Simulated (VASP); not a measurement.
**B2Pb: single point with PBE**

The system is B2Pb.

```
B Pb
1.0
     3.75884    0.00000    0.00000
     0.00000    3.75884    0.00000
     0.00000    0.00000    5.73524
B Pb
4 2
Direct
  0.00000 0.00000 0.00000
  0.50000 0.50000 0.00000
  0.00000 0.50000 0.27000
  0.50000 0.00000 0.73000
  0.00000 0.50000 0.70000
  0.50000 0.00000 0.30000
```

| Item | Value |
| --- | --- |
| Program | VASP 6.6.1 |
| Task | single point |
| Functional | PBE |
| Potentials or basis | VASP PAW PBE potentials, release 64 (B, Pb_d) |
| Cutoff | 500 eV |
| k mesh | 6 × 6 × 4 |
| Occupations | gaussian, width 0.1 eV |
| Spin | no spin polarisation |

The pressure is 11.2 GPa and the largest force is 2.689 eV/Å. The band gap on the k mesh is zero (bands 20 and 21 overlap by 2.68 eV).

Forces in eV/Å, atoms in the order of the input:
```
B    0.000  0.000  0.000
B    0.000  0.000  0.000
B    0.000  0.000 -2.689
B    0.000  0.000  2.689
Pb   0.000  0.000 -1.024
Pb   0.000  0.000  1.024
```

Stress tensor (GPa, compression positive):
```
10.37  0.00  0.00
 0.00 10.37  0.00
 0.00  0.00 12.70
```

Levels at points of the mesh, in eV from the Fermi level:
```tsv
k point	band 17	band 18	band 19	band 20	band 21	band 22	band 23	band 24
(0.00, 0.00, 0.00)	-2.79	-0.57	-0.57	-0.27	-0.11	1.00	1.75	1.75
(0.50, 0.00, 0.00)	-1.69	-1.69	-0.74	-0.74	1.84	1.84	2.69	2.69
(0.50, 0.50, 0.00)	-4.66	-4.66	-4.37	-4.37	-1.30	-1.30	5.04	5.04
(0.00, 0.00, 0.50)	-2.83	-2.78	-2.29	-2.18	-2.18	0.88	2.93	2.93
(0.50, 0.00, 0.50)	-1.62	-1.62	-1.27	-1.27	0.12	0.12	1.04	1.04
(0.50, 0.50, 0.50)	-6.17	-6.17	0.25	0.25	1.17	1.17	1.20	1.20
```

Wall time 61 s on 1 thread of Intel(R) Xeon(R) Processor (Emerald Rapids), on a shared host, peak memory 0.2 GiB.

Caveat: the cell stands under pressure; spin-orbit coupling is left out, which moves the levels of the heavy elements; forces of over 1 eV/Å act on the atoms, so gaps and moduli don't describe the material at rest.
